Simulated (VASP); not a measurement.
Wanted: the native input for a VASP 6.6.1 run.

```yaml
Task: single point
Functional: PBE
Potentials_or_basis: VASP PAW PBE potentials, release 64 (Si)
Cutoff: 520 eV
k_mesh: 2 × 2 × 2
Occupations: gaussian, width 0.05 eV
Spin: no spin polarisation
Dipole_correction: no
Further_INCAR_settings: LREAL = Auto; ALGO = Normal; EDIFF = 1e-07; NBANDS = 48
```

The structure of Si (a cell with a defect) lies in POSCAR:

```
Si
1.0
    0.0000000000      5.4300000000      5.4300000000
    5.4300000000      0.0000000000      5.4300000000
    5.4300000000      5.4300000000      0.0000000000
Si
17
Direct
    0.0139574586     -0.0037510129     -0.0063979742
    0.1249145488      0.1162320442      0.1341263352
    0.0054300184     -0.0165510129      0.5058795580
    0.1516647330      0.1163407919      0.6157129834
   -0.0100736648      0.4897961326      0.0305388582
    0.1249151013      0.6247843462      0.1341257827
    0.0054302026      0.5052992634      0.5058790055
    0.1145841621      0.6144539595      0.6565653775
    0.4963795580     -0.0037506446     -0.0063970534
    0.6435216390      0.1433901473      0.0697562615
    0.5184997238      0.0183697053      0.4448172192
    0.6164696133      0.1163394107      0.6157128913
    0.4963797422      0.5138261510     -0.0063979742
    0.6163622468      0.6247841621      0.1341261510
    0.4835791897      0.5052994475      0.5058795580
    0.6164712707      0.6515344383      0.6157125230
    0.7764920810      0.2763620626      0.6708397790
```

The input as run:

INCAR

```
SYSTEM = Si
ALGO = Normal
EDIFF = 1E-7
ENCUT = 520
GGA = PE
ISIF = 2
ISMEAR = 0
LASPH = .True.
LCHARG = .True.
LELF = .True.
LREAL = Auto
LVHAR = .True.
LWAVE = .False.
NBANDS = 48
NELM = 60
PREC = Accurate
SIGMA = 0.05
```

KPOINTS

```
k-points
0
Gamma
  2 2 2
  0 0 0
```

Potentials or basis: VASP PAW PBE potentials, release 64 (Si).

The run is started by

```sh
$ cat potpaw_PBE.64/Si/POTCAR > POTCAR
$ mpirun -np 1 vasp_std > vasp.out
```

Results of the run:

```yaml
Pressure: 4.7 GPa
Largest_force: 0.482 eV/Å
Band_gap_on_the_k_mesh: zero (bands 34 and 35 overlap by 0.09 eV)
```

Caveat: the k points lie up to 0.50 Å⁻¹ apart.

Run time: 3.5 min on 1 thread of AMD EPYC 7R13, with other jobs on the host, peak memory 0.41 GiB.
